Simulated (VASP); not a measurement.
Ni3O: single point with PBE

The system is Ni3O.

```
CELL_PARAMETERS angstrom
3.48281 0.00000 0.00000
0.00000 3.48281 0.00000
0.00000 0.00000 3.48281
ATOMIC_POSITIONS crystal
Ni 0.00000 0.50000 0.50000
Ni 0.50000 0.00000 0.50000
Ni 0.50000 0.50000 0.00000
O 0.00000 0.00000 0.00000
```

| Item | Value |
| --- | --- |
| Program | VASP 6.6.1 |
| Task | single point |
| Functional | PBE |
| Potentials or basis | VASP PAW PBE potentials, release 64 (Ni, O) |
| Cutoff | 520 eV |
| k mesh | 6 × 6 × 6 |
| Occupations | gaussian, width 0.1 eV |
| Spin | collinear spin, ferromagnetic start |
| Starting moments | [0.93, 0.93, 0.93, 0.28] μB |

The pressure is -0.2 GPa and the net moment is 2.94 μB per cell. The site moments are Ni +0.89; O +0.29 μB and the valence electrons inside the program's atomic spheres are Ni 9.16; O 4.76.

Levels at points of the mesh, in eV from the Fermi level:
Spin up:
```tsv
k point	band 17	band 18	band 19	band 20	band 21	band 22	band 23	band 24
(0.00, 0.00, 0.00)	-0.52	-0.43	-0.43	-0.43	6.17	6.17	6.17	8.70
(0.50, 0.00, 0.00)	-0.84	-0.74	-0.74	-0.43	1.22	7.23	7.23	9.17
(0.50, 0.50, 0.00)	-0.76	-0.65	-0.65	-0.46	3.40	4.21	4.21	10.93
(0.50, 0.50, 0.50)	-0.57	-0.57	-0.57	-0.31	5.14	5.14	5.14	6.37
```
Spin down:
| k point | band 12 | band 13 | band 14 | band 15 | band 16 | band 17 | band 18 | band 19 | band 20 | band 21 |
| --- | --- | --- | --- | --- | --- | --- | --- | --- | --- | --- |
| (0.00, 0.00, 0.00) | -0.56 | -0.56 | -0.56 | -0.12 | -0.12 | 0.48 | 0.71 | 0.71 | 0.71 | 6.30 |
| (0.50, 0.00, 0.00) | -0.92 | -0.92 | -0.89 | -0.80 | -0.39 | -0.03 | 0.19 | 0.19 | 0.71 | 1.78 |
| (0.50, 0.50, 0.00) | -0.94 | -0.89 | -0.77 | -0.32 | -0.26 | -0.16 | 0.24 | 0.24 | 0.43 | 3.49 |
| (0.50, 0.50, 0.50) | -0.81 | -0.81 | -0.81 | -0.34 | -0.23 | -0.23 | 0.51 | 0.51 | 0.51 | 5.68 |

Run time: 50 s on 1 thread of Intel Xeon 8481C (shared host), peak memory 0.19 GiB.

With open d or f shells a metallic result of PBE can be an artefact of self-interaction; +U or a hybrid may open a gap.
